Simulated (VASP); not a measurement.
Write the native input for VASP 6.6.1 that does the following.

```
Task                   : relaxation of cell and atoms
Functional             : PBE
Potentials or basis    : VASP PAW PBE potentials, release 64 (Ga_d, P, As)
Cutoff                 : 600 eV
k mesh                 : 8 × 8 × 6
Occupations            : gaussian, width 0.02 eV
Spin                   : no spin polarisation
Dipole correction      : no
Further INCAR settings : ALGO = Normal; EDIFF = 1e-06; IBRION = 2; EDIFFG = -0.01; NSW = 100; ISIF = 3
```

The structure of Ga2AsP lies in POSCAR:

```
Ga2AsP
1.0
    3.9952189035      0.0000000000      0.0000000000
    0.0000000000      3.9952189035      0.0000000000
    0.0000000000      0.0000000000      5.5741452814
Ga P As
2 1 1
Direct
    0.5000000000      0.0000000000      0.7409666558
    0.0000000000      0.5000000000      0.2590333442
    0.5000000000      0.5000000000      0.5000000000
    0.0000000000      0.0000000000      0.0000000000
```

One way to write it, as run:

INCAR

```
ALGO = Normal
EDIFF = 1E-6
EDIFFG = -0.01
ENCUT = 600
GGA = PE
IBRION = 2
ISIF = 3
ISMEAR = 0
LASPH = T
LCHARG = F
LREAL = F
LWAVE = F
NELM = 80
NSW = 100
PREC = Accurate
SIGMA = 0.02
```

KPOINTS

```
k-points
0
Gamma
  8 8 6
```

Potentials or basis: VASP PAW PBE potentials, release 64 (Ga_d, P, As).

Run with:

```console
$ cat potpaw_PBE.64/Ga_d/POTCAR potpaw_PBE.64/P/POTCAR potpaw_PBE.64/As/POTCAR > POTCAR
$ mpirun -np 1 vasp_std > vasp.out
```

It gave:

```
Relaxed volume                        : 22.26 Å³/atom
Relaxed cell                          : a = 3.978 Å, b = 3.978 Å, c = 5.627 Å, α = 90.00°, β = 90.00°, γ = 90.00°
Space group after relaxing (to 0.1 Å) : P-4m2 (No. 115)
Energy gained by relaxing             : 0.6 meV/atom
Ionic steps                           : 5
Pressure after relaxing               : 0.0 GPa
Band gap on the k mesh                : 0.80 eV
```

It took 6.3 min on 1 thread of Intel Xeon 8259CL, on a shared host, peak memory 0.32 GiB.
